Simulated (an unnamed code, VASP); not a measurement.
**GaAs: VASP beside the unnamed code**

Contents of INCAR:

```
ALGO     = Normal         # electronic algorithm
EDIFF    = 1E-6           # SCF threshold, eV
ENCUT    = 520            # plane-wave cutoff, eV
ISIF     = 2              # what is computed and relaxed
ISMEAR   = 0              # smearing method
LASPH    = True           # aspherical terms in the spheres
LCHARG   = False          # write CHGCAR
LREAL    = Auto         
LWAVE    = False          # write WAVECAR
NBANDS   = 166            # bands
NELM     = 100            # most SCF steps
PREC     = Accurate       # precision mode
SIGMA    = 0.02           # smearing width, eV
```

The input KPOINTS:

```
k-points
0
Gamma
  3 3 3
```

POSCAR

```
GaAs
1.0
   -5.6033815920      5.6033815920     -5.6033815920
    5.6033815920     -5.6033815920     -5.6033815920
   -5.6033815920     -5.6033815920      5.6033815920
Ga As
16 16
Direct
    0.2500000000      0.7500000000      0.0000000000
    0.0000000000      0.7500000000      0.2500000000
    0.7500000000      0.7500000000      0.5000000000
    0.5000000000      0.5000000000      0.0000000000
    0.5000000000      0.7500000000      0.7500000000
    0.2500000000      0.5000000000      0.2500000000
    0.0000000000      0.5000000000      0.5000000000
    0.7500000000      0.2500000000      0.0000000000
    0.7500000000      0.5000000000      0.7500000000
    0.5000000000      0.2500000000      0.2500000000
    0.2500000000      0.2500000000      0.5000000000
    0.0000000000      0.0000000000      0.0000000000
    0.0000000000      0.2500000000      0.7500000000
    0.7500000000      0.0000000000      0.2500000000
    0.5000000000      0.0000000000      0.5000000000
    0.2500000000      0.0000000000      0.7500000000
    0.5000000000      0.0000000000      0.2500000000
    0.2500000000      1.0000000000      0.5000000000
    1.0000000000      1.0000000000      0.7500000000
    0.7500000000      0.7500000000      0.2500000000
    0.7500000000      1.0000000000      1.0000000000
    0.5000000000      0.7500000000      0.5000000000
    0.2500000000      0.7500000000      0.7500000000
    0.0000000000      0.5000000000      0.2500000000
    1.0000000000      0.7500000000      1.0000000000
    0.7500000000      0.5000000000      0.5000000000
    0.5000000000      0.5000000000      0.7500000000
    0.2500000000      0.2500000000      0.2500000000
    0.2500000000      0.5000000000      0.0000000000
    1.0000000000      0.2500000000      0.5000000000
    0.7500000000      0.2500000000      0.7500000000
    0.5000000000      0.2500000000      0.0000000000
```

Input for the unnamed code:

```yaml
crystal:
  lattice:
    - [-5.603381592, 5.603381592, -5.603381592]
    - [5.603381592, -5.603381592, -5.603381592]
    - [-5.603381592, -5.603381592, 5.603381592]
  atoms:
    - { symbol: Ga, position: [0.25, 0.75, 0.0] }
    - { symbol: Ga, position: [0.0, 0.75, 0.25] }
    - { symbol: Ga, position: [0.75, 0.75, 0.5] }
    - { symbol: Ga, position: [0.5, 0.5, 0.0] }
    - { symbol: Ga, position: [0.5, 0.75, 0.75] }
    - { symbol: Ga, position: [0.25, 0.5, 0.25] }
    - { symbol: Ga, position: [0.0, 0.5, 0.5] }
    - { symbol: Ga, position: [0.75, 0.25, 0.0] }
    - { symbol: Ga, position: [0.75, 0.5, 0.75] }
    - { symbol: Ga, position: [0.5, 0.25, 0.25] }
    - { symbol: Ga, position: [0.25, 0.25, 0.5] }
    - { symbol: Ga, position: [0.0, 0.0, 0.0] }
    - { symbol: Ga, position: [0.0, 0.25, 0.75] }
    - { symbol: Ga, position: [0.75, 0.0, 0.25] }
    - { symbol: Ga, position: [0.5, 0.0, 0.5] }
    - { symbol: Ga, position: [0.25, 0.0, 0.75] }
    - { symbol: As, position: [0.5, 0.0, 0.25] }
    - { symbol: As, position: [0.25, 1.0, 0.5] }
    - { symbol: As, position: [1.0, 1.0, 0.75] }
    - { symbol: As, position: [0.75, 0.75, 0.25] }
    - { symbol: As, position: [0.75, 1.0, 1.0] }
    - { symbol: As, position: [0.5, 0.75, 0.5] }
    - { symbol: As, position: [0.25, 0.75, 0.75] }
    - { symbol: As, position: [0.0, 0.5, 0.25] }
    - { symbol: As, position: [1.0, 0.75, 1.0] }
    - { symbol: As, position: [0.75, 0.5, 0.5] }
    - { symbol: As, position: [0.5, 0.5, 0.75] }
    - { symbol: As, position: [0.25, 0.25, 0.25] }
    - { symbol: As, position: [0.25, 0.5, 0.0] }
    - { symbol: As, position: [1.0, 0.25, 0.5] }
    - { symbol: As, position: [0.75, 0.25, 0.75] }
    - { symbol: As, position: [0.5, 0.25, 0.0] }
basis:
  ecutwfc: 420
  xc_grid: 2
kpoints:
  mp_grid: { grid: [3, 3, 3], shift: [0.0, 0.0, 0.0] }
hamiltonian:
  xc: lda
scf:
  occupations: { method: gaussian, width: 0.02 }
output:
  forces: true
  stress: true
  eigenvalues: true
```

Alike in both runs: task single point; functional LDA; k mesh 3 × 3 × 3; occupations gaussian, width 0.02 eV; no spin polarisation.

|  | VASP | unnamed code |
| --- | --- | --- |
| version | VASP 6.6.1 | unnamed code |
| potentials or method | VASP PAW LDA potentials, release 64 (Ga_d, As) | scalar-relativistic, plane waves, PAW |
| plane-wave cutoff (eV) | 520 | 420 |
| valence electrons in the cell | 288 | 448 |

|  | VASP | unnamed code | unnamed code less VASP |
| --- | --- | --- | --- |
| gap on the k mesh at the Fermi level (eV) | 0.53 | 0.49 | -0.049 |
| least direct gap on the mesh (eV) | 0.53 | 0.49 | -0.049 |
| pressure (GPa) | 0.2 | 0.0 | -0.21 |

LDA's correlation is that of Perdew and Zunger in VASP and of Perdew and Wang (1992) in the unnamed code. VASP's potentials hold 288 valence electrons a cell and the unnamed code's 448, so a difference there can come from the potentials and not from the codes.

Cost of the runs:

- unnamed code: 30 s of wall time on 4 threads of an Intel Xeon at 2.7 GHz, started by `dft run input.yaml --threads 4 --pin off --max-ram 8192MiB --backend cpu --events-out ev --progress --plain --runs-dir out`.

Each run was timed once on a host shared with other jobs, which can slow it. A time includes anything else that the run computed. The unnamed code was a development build. These times show the scale of the cost.
